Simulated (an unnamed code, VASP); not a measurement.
**Two plane-wave programs on Ca8CO**

```
Ca C O
1.0
     7.81324    0.00000    0.00000
    -3.90662    6.76646    0.00000
     0.00000    0.00000   21.14775
Ca C O
8 1 1
Direct
  0.33333 0.16667 0.18915
  0.33333 0.66667 0.18915
  0.83333 0.16667 0.18915
  0.83333 0.66667 0.18915
  0.16667 0.33333 0.33090
  0.16667 0.83333 0.33090
  0.66667 0.33333 0.33090
  0.66667 0.83333 0.33090
  0.50000 0.00000 0.47890
  0.50000 0.00000 0.53328
```

Alike in both runs: task single point; functional PBE; k mesh 6 × 6 × 1; occupations gaussian, width 0.1 eV; no spin polarisation.

|  | VASP | unnamed code |
| --- | --- | --- |
| version | VASP 6.6.1 | unnamed code |
| potentials or method | VASP PAW PBE potentials, release 64 (Ca_sv, C, O) | scalar-relativistic, plane waves, PAW |
| plane-wave cutoff (eV) | 520 | 420 |
| valence electrons in the cell | 90 | 90 |

```tsv
	VASP	unnamed code	unnamed code less VASP
gap on the k mesh at the Fermi level (eV)	none	none	-
rms of the force components (eV/Å)	0.119	0.120	+0.0011
```

Atom by atom the forces differ by 0.221 eV/Å (rms over components). A gap of «none» marks a metal or a gap that the smearing closes. One of these differences is far larger than is usual between the two programs; its cause wasn't traced. The functional is the same, so the differences come from potentials, cutoffs and numerics. The unnamed code's warnings: vacuum density over bound.

Noted on VASP's run: the standard files for N, O and F lose accuracy on very short bonds.

Run times:

|  | VASP | unnamed code |
| --- | --- | --- |
| wall time | not given | 7.9 s |
| run on | 1 core | 4 threads |
| processor | Intel Xeon 8259CL | AMD EPYC 9B14 (Zen 4) |
| launch command | `mpirun -np 1 vasp_std > vasp.out` | `dft run input.yaml --threads 4 --pin off --max-ram 12288MiB --backend cpu --events-out ev --progress --plain --runs-dir out` |

Each run was timed once on a shared host, so it is rough. A time includes anything else that the run computed. The unnamed code was a development build. These times show the scale of the cost.
